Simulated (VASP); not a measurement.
# MgO (P6_3mc) in VASP: a series of runs

MgO is run at these levels: PBE, PBEsol; tasks: single point.

Everything below comes from runs of VASP 6.6.1. Logs are shortened: lines on timing, memory, paths and dates and some standing lists are left out, and cuts for length are marked.

### 1 The cell of the first run

The structure is hexagonal, space group P6_3mc (No. 186). Conventional cell: a = 3.288 Å, b = 3.288 Å, c = 5.034 Å, α = 90.00°, β = 90.00°, γ = 120.00°. Mg (site symmetry 3m) has 4 O at 1.97 to 1.99 Å within 2.6 Å. Within 2.6 Å of O (site symmetry 3m) lie 4 Mg at 1.97 to 1.99 Å.

### 2 Single point, PBE

Input file INCAR:

```
ALGO = Normal ; EDIFF = 1E-6
ENCUT = 600 ; GGA = PE
GGA_COMPAT = F ; ISIF = 2
ISMEAR = 0 ; LASPH = T
LCHARG = F ; LREAL = F
LWAVE = F ; NBANDS = 16
NELM = 120 ; PREC = Accurate
SIGMA = 0.01
```

Input file KPOINTS:

```
k-points
0
Gamma
  6 6 2
```

Input file POSCAR:

```
MgO
1.0
    3.2882172536      0.0000000000      0.0000000000
   -1.6441086268      2.8476796748      0.0000000000
    0.0000000000      0.0000000000      5.0343661375
Mg O
2 2
Direct
    0.3333333333      0.6666666667     -0.0098385294
    0.6666666667      0.3333333333      0.4901614706
    0.3333333333      0.6666666667      0.3848385294
    0.6666666667      0.3333333333      0.8848385294
```

Potentials or basis: VASP PAW PBE potentials, release 64 (Mg, O).

On the command line:

```
cat potpaw_PBE.64/Mg/POTCAR potpaw_PBE.64/O/POTCAR > POTCAR
mpirun -np 1 vasp_std > vasp.out
```

OUTCAR:

```text
EDIFF = 1E-6
   ENCUT = 600
   GGA = PE
   ISIF = 2
   ISMEAR = 0
   LASPH = T
   LREAL = F
   NELM = 120
   PREC = Accurate

 ion  position               nearest neighbor table
   1  0.333  0.667  0.990-   4 1.97   4 1.97   4 1.97   3 1.99   2 3.15   2 3.15   2 3.15   2 3.15
                             2 3.15   2 3.15
   2  0.667  0.333  0.490-   3 1.97   3 1.97   3 1.97   4 1.99   1 3.15   1 3.15   1 3.15   1 3.15
                             1 3.15   1 3.15
   3  0.333  0.667  0.385-   2 1.97   2 1.97   2 1.97   1 1.99
   4  0.667  0.333  0.885-   1 1.97   1 1.97   1 1.97   2 1.99

  LATTYP: Found a hexagonal cell.
 ALAT       =     3.2882172536
 C/A-ratio  =     1.5310320910

  Lattice vectors:

 A1 = (   3.2882172536,   0.0000000000,   0.0000000000)
 A2 = (  -1.6441086268,   2.8476796748,   0.0000000000)
 A3 = (   0.0000000000,   0.0000000000,   5.0343661375)

Analysis of symmetry for initial positions (statically):
=====================================================================
 Subroutine PRICEL returns:
 Original cell was already a primitive cell.

 Routine SETGRP: Setting up the symmetry group for a
 hexagonal supercell.

 Subroutine GETGRP returns: Found 12 space group operations
 (whereof  6 operations were pure point group operations)
 out of a pool of 24 trial point group operations.

The static configuration has the point symmetry C_3v.
 The point group associated with its full space group is C_6v.

Analysis of symmetry for dynamics (positions and initial velocities):
=====================================================================
 Subroutine PRICEL returns:
 Original cell was already a primitive cell.

 Routine SETGRP: Setting up the symmetry group for a
 hexagonal supercell.

 Subroutine GETGRP returns: Found 12 space group operations
 (whereof  6 operations were pure point group operations)
 out of a pool of 24 trial point group operations.

The dynamic configuration has the point symmetry C_3v.
 The point group associated with its full space group is C_6v.

 Subroutine INISYM returns: Found 12 space group operations
 (whereof  6 operations are pure point group operations),
 and found     1 'primitive' translations

----------------------------------------------------------------------------------------

                                     Primitive cell

  volume of cell :      47.1407

  direct lattice vectors                    reciprocal lattice vectors
     3.288217254  0.000000000  0.000000000     0.304116159  0.175581546  0.000000000
    -1.644108627  2.847679675  0.000000000     0.000000000  0.351163092  0.000000000
     0.000000000  0.000000000  5.034366138     0.000000000  0.000000000  0.198634738

  length of vectors
     3.288217254  3.288217254  5.034366138     0.351163092  0.351163092  0.198634738

  position of ions in fractional coordinates (direct lattice)
     0.333333333  0.666666667  0.990161471
     0.666666667  0.333333333  0.490161471
     0.333333333  0.666666667  0.384838529
     0.666666667  0.333333333  0.884838529

  ion indices of the primitive-cell ions
   primitive index   ion index
                 1           1
                 2           2
                 3           3
                 4           4

----------------------------------------------------------------------------------------

 KPOINTS: k-points

Automatic generation of k-mesh.
 Grid dimensions read from file:
 generate k-points for:    6    6    2

 Generating k-lattice:

  Cartesian coordinates                     Fractional coordinates (reciprocal lattice)
     0.050686026  0.029263591  0.000000000     0.166666667 -0.000000000  0.000000000
     0.000000000  0.058527182  0.000000000     0.000000000  0.166666667  0.000000000
     0.000000000  0.000000000  0.099317369     0.000000000  0.000000000  0.500000000

  Length of vectors
     0.058527182  0.058527182  0.099317369

  Shift w.r.t. Gamma in fractional coordinates (k-lattice)
     0.000000000  0.000000000  0.000000000

 Subroutine IBZKPT returns following result:
 ===========================================

 Found     14 irreducible k-points:

 Following reciprocal coordinates:
            Coordinates               Weight
  0.000000  0.000000  0.000000      1.000000
  0.166667  0.000000  0.000000      6.000000
  0.333333  0.000000  0.000000      6.000000
  0.500000  0.000000  0.000000      3.000000
  0.166667  0.166667  0.000000      6.000000
  0.333333  0.166667  0.000000     12.000000
  0.333333  0.333333  0.000000      2.000000
  0.000000  0.000000  0.500000      1.000000
  0.166667  0.000000  0.500000      6.000000
  0.333333  0.000000  0.500000      6.000000
  0.500000  0.000000  0.500000      3.000000
  0.166667  0.166667  0.500000      6.000000
  0.333333  0.166667  0.500000     12.000000
  0.333333  0.333333  0.500000      2.000000
   k-points           NKPTS =     14   k-points in BZ     NKDIM =     14   number of bands    NBANDS=     16
   number of dos      NEDOS =    301   number of ions     NIONS =      4
   total plane-waves  NPLWV =  31360
   dimension x,y,z NGX =    28 NGY =   28 NGZ =   40
   dimension x,y,z NGXF=    56 NGYF=   56 NGZF=   80
   ions per type =               2   2
   NGX,Y,Z   is equivalent  to a cutoff of  14.16, 14.16, 13.21 a.u.
   NGXF,Y,Z  is equivalent  to a cutoff of  28.31, 28.31, 26.42 a.u.
 SYSTEM =  unknown system
   PREC   = accura    normal or accurate (medium, high low for compatibility)
   ISTART =      0    job   : 0-new  1-cont  2-samecut
   ICHARG =      2    charge: 1-file 2-atom 10-const
   ISPIN  =      1    spin polarized calculation?
   LNONCOLLINEAR =      F non collinear calculations
   LSORBIT =      F    spin-orbit coupling
   LASPH  =      T    aspherical Exc in radial PAW
   ENCUT  =  600.0 eV  44.10 Ry    6.64 a.u.   6.57  6.57 10.05*2*pi/ulx,y,z
   NELM   =    120;   NELMIN=  2; NELMDL= -5     # of ELM steps
   EDIFF  = 0.1E-05   stopping-criterion for ELM
   LREAL  =      F    real-space projection
   EDIFFG = 0.1E-04   stopping-criterion for IOM
   NSW    =      0    number of steps for IOM
   IBRION =     -1    ionic relax: 0-MD 1-quasi-New 2-CG
   NFREE  =      0    steps in history (QN), initial steepest desc. (CG)
   ISIF   =      2    stress and relaxation
   ISYM   =      2    0-nonsym 1-usesym 2-fastsym
   POTIM  = 0.5000    time-step for ionic-motion
   TEBEG  =    0.0;   TEEND  =   0.0 temperature during run
   PSTRESS=    0.0 pullay stress
   NELECT =      16.0000    total number of electrons
   NUPDOWN=      -1.0000    fix difference up-down
   EMIN   =  10.00;   EMAX   =-10.00  energy-range for DOS
   EFERMI =   0.00;   METHOD = LEGACY
   ISMEAR =     0;   SIGMA  =   0.01  broadening in eV -4-tet -1-fermi 0-gaus
   EFERMI_NEDOS =   21; number of points for ismear=-14 and -15
   IALGO  =     38    algorithm
   IMIX   =      4    mixing-type and parameters
     AMIX     =   0.40;   BMIX     =  1.00
     AMIX_MAG =   1.60;   BMIX_MAG =  1.00
  volume/ion in A,a.u.               =      11.79        79.53
  Fermi-wavevector in a.u.,A,eV,Ry     =   1.141956  2.157984 17.742859  1.304063
  Thomas-Fermi vector in A             =   2.278655
   LORBIT       =      0    0 simple, 1 ext, 2 COOP (PROOUT), +10 PAW based schemes
   GGA     = PE    functional components
   LHFCALC =     F    Hartree Fock is set to
   AEXX    =    0.0000 exact exchange contribution
   IVDW    =     0    specifies the selected vdW correction
   LEPSILON=     F    determine dielectric tensor
   LRPA    =     F    only Hartree local field effects (RPA)
 non-spin polarized calculation
 Gauss-broadening in eV      SIGMA  =   0.01
  energy-cutoff  :      600.00
  volume of cell :       47.14
 maximum number of plane-waves:      1604
 NGX is ok and might be reduce to    28
   NGX = 13   NGY = 13   NGZ = 21

 number of electron      15.9999997 magnetization

 Free energy of the ion-electron system (eV)
  ---------------------------------------------------
  ext. energy  EPLUGINS =         0.00000000
  ---------------------------------------------------
  free energy    TOTEN  =       -23.52297368 eV

  energy without entropy =      -23.52297368  energy(sigma->0) =      -23.52297368

 E-fermi :   1.1929     XC(G=0):  -9.7481

 val. band max:        1.0982140307   @ k =   0.0000   0.0000   0.0000
 cond. band min:       4.6374033070   @ k =   0.0000   0.0000   0.0000
 fundamental gap:      3.5391892764
 Fermi energy:         1.1929302494

 k-point     1 :       0.0000    0.0000    0.0000
  band No.  band energies     occupation
      1     -15.1158      2.00000
      2     -14.3295      2.00000
      3      -2.1513      2.00000
      4       0.4195      2.00000
      5       0.4195      2.00000
      6       0.7322      2.00000
[... 8 lines left out ...]
     15      17.7383      0.00000
     16      17.7383      0.00000

 k-point     2 :       0.1667    0.0000    0.0000
  band No.  band energies     occupation
      1     -14.9804      2.00000
      2     -14.2834      2.00000
      3      -1.8831      2.00000
      4      -0.2735      2.00000
      5       0.0764      2.00000
      6       0.2564      2.00000
[... 8 lines left out ...]
     15      16.7933      0.00000
     16      17.1149      0.00000

 k-point     3 :       0.3333    0.0000    0.0000
  band No.  band energies     occupation
      1     -14.6702      2.00000
      2     -14.2167      2.00000
      3      -1.4775      2.00000
      4      -1.1842      2.00000
      5      -0.7182      2.00000
      6      -0.0006      2.00000
[... 8 lines left out ...]
     15      15.6050      0.00000
     16      16.8873      0.00000

 k-point     4 :       0.5000    0.0000    0.0000
  band No.  band energies     occupation
      1     -14.4651      2.00000
      2     -14.2257      2.00000
      3      -1.9587      2.00000
      4      -1.0774      2.00000
      5      -0.6045      2.00000
      6      -0.1125      2.00000
[... 8 lines left out ...]
     15      15.2627      0.00000
     16      17.2342      0.00000

 k-point     5 :       0.1667    0.1667    0.0000
  band No.  band energies     occupation
      1     -14.7561      2.00000
      2     -14.2274      2.00000
      3      -1.4050      2.00000
      4      -1.0389      2.00000
      5      -0.6304      2.00000
      6       0.1171      2.00000
[... 8 lines left out ...]
     15      15.6626      0.00000
     16      17.1049      0.00000

 k-point     6 :       0.3333    0.1667    0.0000
  band No.  band energies     occupation
      1     -14.4745      2.00000
      2     -14.2185      2.00000
      3      -1.7087      2.00000
      4      -0.9530      2.00000
      5      -0.6440      2.00000
      6      -0.3467      2.00000
[... 8 lines left out ...]
     15      15.1025      0.00000
     16      17.1637      0.00000

 k-point     7 :       0.3333    0.3333    0.0000
  band No.  band energies     occupation
      1     -14.2978      2.00000
      2     -14.2978      2.00000
      3      -1.6027      2.00000
      4      -0.7990      2.00000
      5      -0.7990      2.00000
      6      -0.1791      2.00000
[... 8 lines left out ...]
     15      14.3635      0.00000
     16      18.1730      0.00000

 k-point     8 :       0.0000    0.0000    0.5000
  band No.  band energies     occupation
      1     -14.7380      2.00000
      2     -14.7380      2.00000
      3      -0.8978      2.00000
      4      -0.8978      2.00000
      5       0.5725      2.00000
      6       0.5725      2.00000
[... 8 lines left out ...]
     15      15.8814      0.00000
     16      15.8814      0.00000

 k-point     9 :       0.1667    0.0000    0.5000
  band No.  band energies     occupation
      1     -14.6419      2.00000
      2     -14.6419      2.00000
      3      -1.0957      2.00000
      4      -1.0957      2.00000
      5       0.3801      2.00000
      6       0.3801      2.00000
[... 8 lines left out ...]
     15      16.1296      0.00000
     16      16.1296      0.00000

 k-point    10 :       0.3333    0.0000    0.5000
  band No.  band energies     occupation
      1     -14.4420      2.00000
      2     -14.4420      2.00000
      3      -1.6736      2.00000
      4      -1.6736      2.00000
      5       0.3191      2.00000
      6       0.3191      2.00000
[... 8 lines left out ...]
     15      16.3586      0.00000
     16      16.3586      0.00000

 k-point    11 :       0.5000    0.0000    0.5000
  band No.  band energies     occupation
      1     -14.3379      2.00000
      2     -14.3379      2.00000
      3      -1.9877      2.00000
      4      -1.9877      2.00000
      5       0.2394      2.00000
      6       0.2394      2.00000
[... 8 lines left out ...]
     15      16.3558      0.00000
     16      16.3558      0.00000

 k-point    12 :       0.1667    0.1667    0.5000
  band No.  band energies     occupation
      1     -14.4934      2.00000
      2     -14.4934      2.00000
      3      -1.4478      2.00000
      4      -1.4478      2.00000
      5       0.0916      2.00000
      6       0.0916      2.00000
[... 8 lines left out ...]
     15      16.3590      0.00000
     16      16.3590      0.00000

 k-point    13 :       0.3333    0.1667    0.5000
  band No.  band energies     occupation
      1     -14.3394      2.00000
      2     -14.3394      2.00000
      3      -1.7567      2.00000
      4      -1.7567      2.00000
      5      -0.3070      2.00000
      6      -0.3070      2.00000
[... 8 lines left out ...]
     15      16.6066      0.00000
     16      16.6066      0.00000

 k-point    14 :       0.3333    0.3333    0.5000
  band No.  band energies     occupation
      1     -14.2883      2.00000
      2     -14.2883      2.00000
      3      -1.4608      2.00000
      4      -1.4608      2.00000
      5      -0.9683      2.00000
      6      -0.9683      2.00000
[... 8 lines left out ...]
     15      17.0435      0.00000
     16      17.0435      0.00000

------------------------ aborting loop because EDIFF is reached ----------------------------------------

  FORCE on cell =-STRESS in cart. coord.  units (eV):
  Direction    XX          YY          ZZ          XY          YZ          ZX
  --------------------------------------------------------------------------------------
  -------------------------------------------------------------------------------------
  Total        0.9799051      0.9799051      0.9534581      0.0000000      0.0000000      0.0000000
  in kB       33.3041358     33.3041358     32.4052795      0.0000000      0.0000000      0.0000000
  external PRESSURE =      33.0045170 kB  Pullay stress =       0.0000000 kB

 VOLUME and BASIS-vectors are now :
 -----------------------------------------------------------------------------
  energy-cutoff  :      600.00
  volume of cell :       47.14
      direct lattice vectors                 reciprocal lattice vectors
     3.288217254  0.000000000  0.000000000     0.304116159  0.175581546  0.000000000
    -1.644108627  2.847679675  0.000000000     0.000000000  0.351163092  0.000000000
     0.000000000  0.000000000  5.034366138     0.000000000  0.000000000  0.198634738

 POSITION                                       TOTAL-FORCE (eV/Angst)
 -----------------------------------------------------------------------------------
     -0.00000      1.89845      4.98484        -0.000000     -0.000000     -0.012522
      1.64411      0.94923      2.46765        -0.000000     -0.000000     -0.012522
     -0.00000      1.89845      1.93742        -0.000000     -0.000000      0.012522
      1.64411      0.94923      4.45460         0.000000      0.000000      0.012522
 -----------------------------------------------------------------------------------
    total drift:                               -0.000000      0.000000      0.002786

  FREE ENERGIE OF THE ION-ELECTRON SYSTEM (eV)
  ---------------------------------------------------
  free  energy   TOTEN  =       -23.5229736828 eV

  energy  without entropy=      -23.5229736828  energy(sigma->0) =      -23.52297368
```

It took 23 s on 1 thread of Intel Xeon 8259CL, shared host; peak memory 0.17 GiB.

What came out:

- Free energy: -23.5230 eV
- Pressure: 3.3 GPa
- Largest force: 0.013 eV/Å
- Band gap on the k mesh: 3.54 eV

Forces on the atoms (eV/Å):
```
Mg   0.000  0.000 -0.013
Mg   0.000  0.000 -0.013
O    0.000  0.000  0.013
O    0.000  0.000  0.013
```

Caveat: the k points lie up to 0.62 Å⁻¹ apart.

### 3 Single point, PBEsol

Input file INCAR:

```
PREC = Accurate
ENCUT = 600
EDIFF = 1E-6
ISMEAR = 0
SIGMA = 0.01
LREAL = False
LASPH = True
NELM = 120
ALGO = Normal
ISIF = 2
LWAVE = False
LCHARG = False
GGA = PS
NBANDS = 16
GGA_COMPAT = False
```

Input file KPOINTS:

```
Automatic mesh
0
Gamma
  6 6 2
```

POSCAR is that of step 2.

Potentials or basis: VASP PAW PBE potentials, release 64 (Mg, O).

On the command line:

```
cat potpaw_PBE.64/Mg/POTCAR potpaw_PBE.64/O/POTCAR > POTCAR
mpirun -np 1 vasp_std > vasp.out
```

Wall time 26 s (1 thread of Intel Xeon 8259CL, shared host); peak memory 0.18 GiB.

The run converged. Its results:

```
Free energy            : -24.5533 eV
Pressure               : 0.4 GPa
Largest force          : 0.011 eV/Å
Band gap on the k mesh : 3.42 eV
```

Forces on the atoms (eV/Å):
```
Mg   0.000  0.000 -0.011
Mg   0.000  0.000 -0.011
O    0.000  0.000  0.011
O    0.000  0.000  0.011
```

Stress tensor (GPa, compression positive):
```
0.53 0.00 0.00
0.00 0.53 0.00
0.00 0.00 0.28
```

Levels at points of the mesh, in eV from the valence-band top:
| k point | band 4 | band 5 | band 6 | band 7 | band 8 | band 9 | band 10 | band 11 | band 12 | band 13 |
| --- | --- | --- | --- | --- | --- | --- | --- | --- | --- | --- |
| (0.00, 0.00, 0.00) | -0.68 | -0.68 | -0.37 | -0.37 | 0.00 | 3.42 | 8.45 | 10.19 | 14.16 | 14.16 |
| (0.50, 0.00, 0.00) | -2.20 | -1.73 | -1.22 | -0.80 | -0.47 | 7.72 | 7.94 | 9.17 | 10.66 | 12.86 |
| (0.00, 0.00, 0.50) | -2.03 | -0.53 | -0.53 | -0.53 | -0.53 | 5.92 | 5.92 | 13.06 | 13.06 | 14.66 |
| (0.50, 0.00, 0.50) | -3.13 | -0.87 | -0.87 | -0.70 | -0.70 | 7.27 | 7.27 | 10.75 | 10.75 | 13.60 |

Caveat: the k points lie up to 0.62 Å⁻¹ apart; the PAW data sets were made with another functional, which shifts forces and pressure a little.

(Part 1 of 2 ends here.)
